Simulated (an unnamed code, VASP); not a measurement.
# Mg3Si2N: VASP beside the unnamed code

Contents of INCAR:

```
SYSTEM = Mg3Si2N
PREC     = Accurate       ! precision mode
ENCUT    = 520            ! plane-wave cutoff, eV
EDIFF    = 1E-6           ! SCF threshold, eV
ISMEAR   = 0              ! smearing method
SIGMA    = 0.1            ! smearing width, eV
LREAL    = .FALSE.        ! projectors in reciprocal space
LASPH    = .TRUE.         ! aspherical terms in the spheres
NELM     = 150            ! most SCF steps
ALGO     = Normal         ! electronic algorithm
ISIF     = 2              ! what is computed and relaxed
LWAVE    = .FALSE.        ! write WAVECAR
LCHARG   = .TRUE.         ! write CHGCAR
ISPIN    = 2              ! spin polarisation
MAGMOM   = 0 0 0 0 0 1    ! initial moments
LORBIT   = 11             ! projections on sites
GGA      = PE             ! functional
LELF     = .TRUE.         ! ELF
LVHAR    = .TRUE.       
NBANDS   = 22             ! bands
```

Contents of KPOINTS:

```
Automatic mesh
0
G
  6 6 2
  0 0 0
```

The input POSCAR:

```
Mg3Si2N
1.0
    3.0353965157      0.0000000000      0.0000000000
    0.0000000000      3.0353965157      0.0000000000
    0.0000000000      0.0000000000     10.7282214775
Mg Si N
3 2 1
Direct
    0.5000000000      0.5000000000      0.0000000000
    0.0000000000      0.5000000000      0.3887592572
    0.5000000000      0.0000000000      0.6112407428
    0.0000000000      0.5000000000      0.7868459643
    0.5000000000      0.0000000000      0.2131540357
    0.0000000000      0.0000000000      0.0000000000
```

Input for the unnamed code:

```yaml
crystal:
  lattice:
    - [3.0353965157, 0.0, 0.0]
    - [0.0, 3.0353965157, 0.0]
    - [0.0, 0.0, 10.7282214775]
  atoms:
    - { symbol: Mg, position: [0.5, 0.5, 0.0] }
    - { symbol: Mg, position: [0.0, 0.5, 0.3887592572] }
    - { symbol: Mg, position: [0.5, 0.0, 0.6112407428] }
    - { symbol: Si, position: [0.0, 0.5, 0.7868459643] }
    - { symbol: Si, position: [0.5, 0.0, 0.2131540357] }
    - { symbol: "N", position: [0.0, 0.0, 0.0], spin: 1.0 }
basis:
  ecutwfc: 420
kpoints:
  mp_grid: { grid: [6, 6, 2] }
hamiltonian:
  xc: pbe
scf:
  occupations: { method: gaussian, width: 0.1 }
  lower_state_search: "off"
output:
  forces: true
  stress: true
  eigenvalues: true
  populations: true
magnetization:
  spin_polarized: true
```

Change from the starting cell: species swapped into the Hf2CuSb3 type (P-4m2, No. 115).

Alike in both runs: task single point; functional PBE; k mesh 6 × 6 × 2; occupations gaussian, width 0.1 eV; collinear spin.

```csv
,VASP,unnamed code
version,VASP 6.6.1,unnamed code
potentials or method,"VASP PAW PBE potentials, release 64 (Mg, Si, N)","scalar-relativistic, plane waves, PAW"
plane-wave cutoff (eV),520,420
valence electrons in the cell,19,43
```

|  | VASP | unnamed code | unnamed code less VASP |
| --- | --- | --- | --- |
| gap on the k mesh at the Fermi level (eV) | none | none | - |
| pressure (GPa) | -0.4 | -0.2 | +0.17 |
| traceless stress, the component that is largest in VASP (GPa) | -0.36 | -0.38 | -0.016 |
| rms of the force components (eV/Å) | 0.014 | 0.015 | +0.0009 |
| net moment per atom (μB) | 0.00 | 0.00 | 0.000 |

Atom by atom the forces differ by 0.001 eV/Å (rms over components). A gap of «none» marks a metal or a gap that the smearing closes. VASP's potentials hold 19 valence electrons a cell and the unnamed code's 43, so a difference there can come from the potentials and not from the codes. The unnamed code's warnings: seeded moment not kept.

Cost of the runs:

- unnamed code: 29 s of wall time on 1 thread of an Intel Xeon at 2.5 GHz (Skylake/Cascade Lake), started by `dft run input.yaml --threads 1 --pin off --max-ram 2560MiB --backend cpu --events-out ev --progress --plain --runs-dir out`.

Each run was timed once on a shared host, so it is rough. A run may also have computed things that aren't shown. The unnamed code was a development build. These times show the scale of the cost.
